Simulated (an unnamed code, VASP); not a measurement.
## BaTiO3: VASP beside the unnamed code

File INCAR:

```
SYSTEM = BaTiO3
PREC = Accurate ; ENCUT = 520
EDIFF = 1E-6 ; ISMEAR = -1
SIGMA = 0.1 ; LREAL = .False.
LASPH = .True. ; NELM = 150
ALGO = Normal ; ISIF = 2
LWAVE = .False. ; LCHARG = .False.
ISPIN = 2 ; MAGMOM = 0 0 0 0 0 0 0 0 0 0
LORBIT = 11 ; LMAXMIX = 4
LDAU = .True. ; LDAUTYPE = 2
LDAUL = -1 2 -1 ; LDAUU = 0 5.34 0
LDAUJ = 0 0 0 ; LDAUPRINT = 1
GGA = PE ; NBANDS = 55
```

KPOINTS

```
Automatic mesh
0
Gamma
  5 3 5
  0 0 0
```

File POSCAR:

```
BaTiO3
1.0
    3.9666373700      0.0000000000      0.0000000000
    0.0227049900      7.9332351200      0.0000000000
    0.0113525000      0.0113227800      3.9666076500
Ba Ti O
2 2 6
Direct
    0.0000000000      0.0000000000      0.0000000000
    0.0000000000      0.5000000000      0.0000000000
    0.4893000000      0.2446500000      0.4893000000
    0.4893000000      0.7446500000      0.4893000000
    0.5113000000      0.2556500000      0.0200000000
    0.5113000000      0.7556500000      0.0200000000
    0.0200000000      0.2556500000      0.5113000000
    0.0200000000      0.7556500000      0.5113000000
    0.5113000000      0.0100000000      0.5113000000
    0.5113000000      0.5100000000      0.5113000000
```

Input for the unnamed code:

```yaml
crystal:
  lattice:
    - [3.96663737, 0.0, 0.0]
    - [0.02270499, 7.93323512, 0.0]
    - [0.0113525, 0.01132278, 3.96660765]
  atoms:
    - { symbol: Ba, position: [0.0, 0.0, 0.0] }
    - { symbol: Ba, position: [0.0, 0.5, 0.0] }
    - { symbol: Ti, position: [0.4893, 0.24465, 0.4893] }
    - { symbol: Ti, position: [0.4893, 0.74465, 0.4893] }
    - { symbol: O, position: [0.5113, 0.25565, 0.02] }
    - { symbol: O, position: [0.5113, 0.75565, 0.02] }
    - { symbol: O, position: [0.02, 0.25565, 0.5113] }
    - { symbol: O, position: [0.02, 0.75565, 0.5113] }
    - { symbol: O, position: [0.5113, 0.01, 0.5113] }
    - { symbol: O, position: [0.5113, 0.51, 0.5113] }
kpoints:
  mp_grid: { grid: [5, 3, 5], shift: [0, 0, 0] }
magnetization:
  spin_polarized: true
scf:
  occupations: { method: fermi_dirac }
  lower_state_search: "off"
  max_iter: 200
hamiltonian:
  pseudopotentials: { kind: paw }
  xc: pbe
  hubbard:
    projectors: all-electron-ortho-atomic
    sites: [{ species: Ti, l: d, u_eff: 5.34 }]
basis:
  ecutwfc: 420
  fft_grid_basis: typed
output:
  forces: true
  stress: true
  eigenvalues: true
  bader: true
  populations: true
  elf: true
  write_potential: true
  volumetric_format: npy
  dos:
    e_range: [-12, 8]
    de: 0.05
    projected: { site_lists: { Ba: [Ba], O: [O], Ti: [Ti] } }
  write_density: true
checkpoint:
  read: saved_state
```

Alike in both runs: task single point; functional PBE; k mesh 5 × 3 × 5; collinear spin; Hubbard terms Ti d U = 5.34 eV.

|  | VASP | unnamed code |
| --- | --- | --- |
| version | VASP 6.6.1 | unnamed code |
| potentials or method | VASP PAW PBE potentials, release 64 (Ba_sv, Ti_sv, O) | PAW plane waves |
| plane-wave cutoff (eV) | 520 | 420 |
| occupations | fermi-dirac, width 0.1 eV | fermi-dirac |
| valence electrons in the cell | 80 | 80 |

```csv
,VASP,unnamed code,unnamed code less VASP
pressure (GPa),17.2,12.1,-5.07
"traceless stress, the component that is largest in VASP (GPa)",-0.46,-0.24,+0.222
rms of the force components (eV/Å),0.657,0.331,-0.3259
```

The programs project onto different local orbitals, so the same U acts differently, and such runs can settle in different states. Atom by atom the forces differ by 0.327 eV/Å (rms over components). The unnamed code's warnings: no starting moments, structure snapped to symmetry.

Neither program's run includes spin-orbit coupling.

Time and hardware:

|  | VASP | unnamed code |
| --- | --- | --- |
| wall time | not given | 40 s |
| run on | 1 core | 2 threads |
| processor | AMD EPYC 9R45 (Zen 5) | AMD EPYC 9R45 (Zen 5) |
| launch command | `mpirun -np 1 vasp_std > vasp.out` | `dft run input.yaml --threads 2 --pin off --max-ram 5120MiB --backend cpu --events-out ev --progress --plain --runs-dir out` |

Each time is that of a single run on a shared host, so it is rough. A time includes anything else that the run computed. The unnamed code was a development build. These times show the scale of the cost.
